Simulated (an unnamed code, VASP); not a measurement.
# Cs2Au in VASP and in the unnamed code

```
Cs Au
1.0
    -2.20678    2.20678    5.41351
     2.20678   -2.20678    5.41351
     2.20678    2.20678   -5.41351
Cs Au
2 1
Direct
  0.66500 0.66500 0.00000
  0.33500 0.33500 0.00000
  0.00000 0.00000 0.00000
```

Alike in both runs: task relaxation of cell and atoms; functional PBE; k mesh 6 × 6 × 6; occupations gaussian, width 0.1 eV; no spin polarisation.

|  | VASP | unnamed code |
| --- | --- | --- |
| version | VASP 6.6.1 | unnamed code |
| potentials or method | VASP PAW PBE potentials, release 64 (Cs_sv, Au), cutoff 600 eV | scalar-relativistic, plane waves, PAW |
| valence electrons in the cell | 29 | 37 |

```tsv
	VASP	unnamed code	unnamed code less VASP
gap on the k mesh at the Fermi level, each at its own relaxed structure (eV)	none	none	-
relaxed volume (Å³/atom)	61.50	60.42	-1.076
relaxed cell length with the largest relative difference (Å)	9.451	9.363	-0.0886
```

A gap of «none» marks a metal or a gap that the smearing closes. VASP's potentials hold 29 valence electrons a cell and the unnamed code's 37, so a difference there can come from the potentials and not from the codes.

Spin-orbit coupling is off throughout. Noted on VASP's run: the volume moved by over 15 %.

How long it took:

- unnamed code: 145 s of wall time on 1 thread of an Arm Neoverse V1, started by `dft run input.yaml --threads 1 --pin off --max-ram 2560MiB --backend cpu --events-out ev --progress --plain --runs-dir out`.

Each run was timed once on a shared host, so it is rough. The unnamed code's time covers its whole relaxation, of 21 steps. The unnamed code was a development build.
